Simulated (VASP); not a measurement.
Input of a VASP 6.6.1 run:

Contents of INCAR:

```
SYSTEM = Si15H2C16
ALGO = Normal ; EDIFF = 1E-6
ENCUT = 520 ; GGA = CA
GGA_COMPAT = .FALSE. ; ISIF = 2
ISMEAR = -1 ; LASPH = .TRUE.
LCHARG = .FALSE. ; LREAL = Auto
LWAVE = .FALSE. ; NBANDS = 85
NELECT = 128.0 ; NELM = 120
PREC = Accurate ; SIGMA = 0.01
```

File KPOINTS:

```
Automatic mesh
0
Gamma
  1 1 1
  0.25 0.25 0.25
```

POSCAR

```
Si15H2C16
1.0
    6.1879230256      0.0000000581      0.0000000000
   -3.0939615631      5.3588985078      0.0000000000
    0.0000000000      0.0000000000     10.1287833594
Si C H
15 16 2
Direct
    0.3333356340      0.1654963351      0.9369376362
   -0.0019968054     -0.0066267656      0.6866733258
    0.0005506776      0.0089677864      0.1896530243
    0.3329847488      0.6629300262      0.9376685034
    0.1616435872      0.8311669368      0.4382657690
   -0.0013501425      0.4986929733      0.6863167239
    0.0000407350      0.4949455459      0.1903889391
    0.8347477147      0.1651955337      0.9381078567
    0.6587271280      0.3391371875      0.4387926440
    0.4985716384     -0.0027226366      0.6856081359
    0.4974439589     -0.0000514996      0.1898535978
    0.8334699963      0.6641389655      0.9366222511
    0.6611272409      0.8254853707      0.4388597458
    0.5000804451      0.4986466274      0.6801353489
    0.4864822335      0.4946789061      0.1906917227
    0.3340141288      0.1642390575      0.7498035238
    0.1604130487      0.3334562254      0.2414525451
   -0.0055505413     -0.0111235739      0.5031802581
   -0.0015993358     -0.0040715795     -0.0006860291
    0.3338748217      0.6633902721      0.7500985498
    0.1617996788      0.8339316567      0.2498843942
   -0.0085328776      0.5036433100      0.5025787277
   -0.0018296182      0.5004047315     -0.0000250264
    0.8334981920      0.1628127183      0.7501103445
    0.6624749709      0.3348792568      0.2498800820
    0.4984241313     -0.0002553672      0.5001276315
    0.4990607456     -0.0014917810      0.0009586561
    0.8324636888      0.6620274985      0.7521668274
    0.6627277920      0.8336070385      0.2487252255
    0.5075071875      0.5065416354      0.5018968035
    0.5020138004      0.4992981518     -0.0001431167
    0.1309697744      0.1874617852      0.4738095406
    0.1033221896      0.4248793448      0.4642780335
```

Potentials or basis: VASP PAW LDA potentials, release 64 (Si, C, H).

The run is started by

```sh
$ cat potpaw_LDA.64/Si/POTCAR potpaw_LDA.64/C/POTCAR potpaw_LDA.64/H/POTCAR > POTCAR
$ mpirun -np 1 vasp_std > vasp.out
```

Q: Estimate the largest force.

A: 0.671 eV/Å.

Forces on the atoms (eV/Å):
```
Si  -0.106  0.064  0.027
Si   0.094 -0.022  0.002
Si  -0.063  0.051  0.047
Si  -0.072  0.064 -0.046
Si   0.119 -0.111  0.058
Si   0.099 -0.041 -0.077
Si  -0.142  0.092 -0.074
Si  -0.122  0.044 -0.046
Si   0.075 -0.031  0.080
Si   0.098 -0.029 -0.033
Si  -0.142  0.095 -0.014
Si  -0.150  0.063 -0.010
Si   0.061  0.061 -0.101
Si   0.045 -0.055 -0.051
Si  -0.093  0.035  0.042
C   -0.147  0.063 -0.021
C    0.267 -0.154 -0.141
C    0.017 -0.067  0.074
C    0.063 -0.060  0.022
C   -0.150  0.081  0.042
C    0.189 -0.082 -0.060
C   -0.564  0.307  0.195
C    0.061 -0.083 -0.030
C   -0.152  0.086  0.025
C    0.136 -0.123 -0.080
C   -0.087  0.063  0.065
C    0.071 -0.032  0.016
C   -0.112  0.101  0.017
C    0.194 -0.115  0.153
C    0.129 -0.048  0.183
C    0.019 -0.009  0.023
H   -0.135 -0.026 -0.083
H    0.503 -0.181 -0.202
```

Caveat: the k points lie up to 0.59 Å⁻¹ apart; the cell carries a net charge on a neutralising background, which shifts energy and pressure.

Timing: the LDA single point behind this (33 atoms in its input) took 4.1 min of wall time on one MPI rank of Intel Xeon 8481C. The host was shared with other jobs, which can slow a run.
